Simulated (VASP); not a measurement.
## RaF2: single point with PBE

Crystal: RaF2.

```
Ra F
1.0
     4.34670    0.00000    0.00000
    -2.17335    3.76436    0.00000
     0.00000    0.00000    5.62911
Ra F
1 2
Cartesian
  0.0000 0.0000 0.0000
  0.0000 2.5096 0.9961
  2.1734 1.2548 4.6331
```

```json
{
 "Program": "VASP 6.6.1",
 "Task": "single point",
 "Functional": "PBE",
 "Potentials or basis": "VASP PAW PBE potentials, release 64 (Ra_sv, F)",
 "Cutoff": "520 eV",
 "k mesh": "6 × 6 × 4",
 "Occupations": "gaussian, width 0.05 eV",
 "Spin": "no spin polarisation"
}
```

```
Pressure               : 0.0 GPa
Band gap on the k mesh : 5.13 eV (least direct gap 5.25 eV)
```

Stress tensor (GPa, compression positive):
```
 0.03  0.00  0.00
 0.00  0.03  0.00
 0.00  0.00 -0.12
```

Levels at points of the mesh, in eV from the valence-band top:
```
           k point  band 8  band 9  band 10  band 11  band 12  band 13  band 14  band 15  band 16  band 17
(0.00, 0.00, 0.00)   -1.26   -0.91    -0.32    -0.12    -0.12     5.13     8.88     9.47     9.47    10.48
(0.50, 0.00, 0.00)   -0.78   -0.40    -0.34    -0.10    -0.02     6.87     7.86     8.77     9.82    10.48
(0.00, 0.00, 0.50)   -1.25   -0.80    -0.47    -0.13    -0.13     7.21     7.33     9.27     9.27     9.62
(0.50, 0.00, 0.50)   -0.81   -0.37    -0.26    -0.14     0.00     7.37     9.00     9.22     9.26    10.00
```

Wall time 31 s on 1 thread of AMD EPYC 7R13 Processor (Zen 3) (shared host), peak memory 0.2 GiB.

Caveat: spin-orbit coupling is left out, which moves the levels of the heavy elements. A k mesh can miss the band edges.
